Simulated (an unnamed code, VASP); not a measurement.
## YNbTl in VASP and in the unnamed code

```xyz
6
Lattice="4.2026 0.0000 0.0000 0.0000 4.2026 0.0000 0.0000 0.0000 8.3074" Properties=species:S:1:pos:R:3 pbc="T T T"
Y     2.1013    0.0000    5.4712
Y     0.0000    2.1013    2.8362
Nb    0.0000    0.0000    0.0000
Nb    2.1013    2.1013    0.0000
Tl    2.1013    0.0000    2.1721
Tl    0.0000    2.1013    6.1353
```

Change from the starting cell: species swapped into the PrSiRu type (P4/nmm, No. 129).

Alike in both runs: functional PBE; k mesh 4 × 4 × 2; occupations gaussian, width 0.1 eV; no spin polarisation.

The unnamed code relaxed the structure, and its values are those at the end. VASP's run is a single point on that final structure, the one shown.

```csv
,VASP,unnamed code
version,VASP 6.6.1,unnamed code
potentials or method,"VASP PAW PBE potentials, release 64 (Y_sv, Nb_sv, Tl_d)","scalar-relativistic, plane waves, PAW"
plane-wave cutoff (eV),520,420
valence electrons in the cell,74,74
```

|  | VASP | unnamed code | unnamed code less VASP |
| --- | --- | --- | --- |
| gap on the k mesh at the Fermi level (eV) | none | none | - |
| pressure (GPa) | -0.2 | 0.0 | +0.14 |

A gap of «none» marks a metal or a gap that the smearing closes. With one functional, cell and mesh, what is left measures potentials, basis and numerics.

The k mesh is coarse, so the values compare programs but aren't converged. Spin-orbit coupling is off throughout.

Cost of the runs:

- unnamed code: 49 s of wall time on 1 thread of an Arm Neoverse V2, started by `dft run input.yaml --threads 1 --pin off --max-ram 2560MiB --backend cpu --events-out ev --progress --plain --runs-dir out`.

Each run was timed once on a host shared with other jobs, which can slow it. The unnamed code's time covers its whole relaxation, of 11 steps. The unnamed code was a development build.
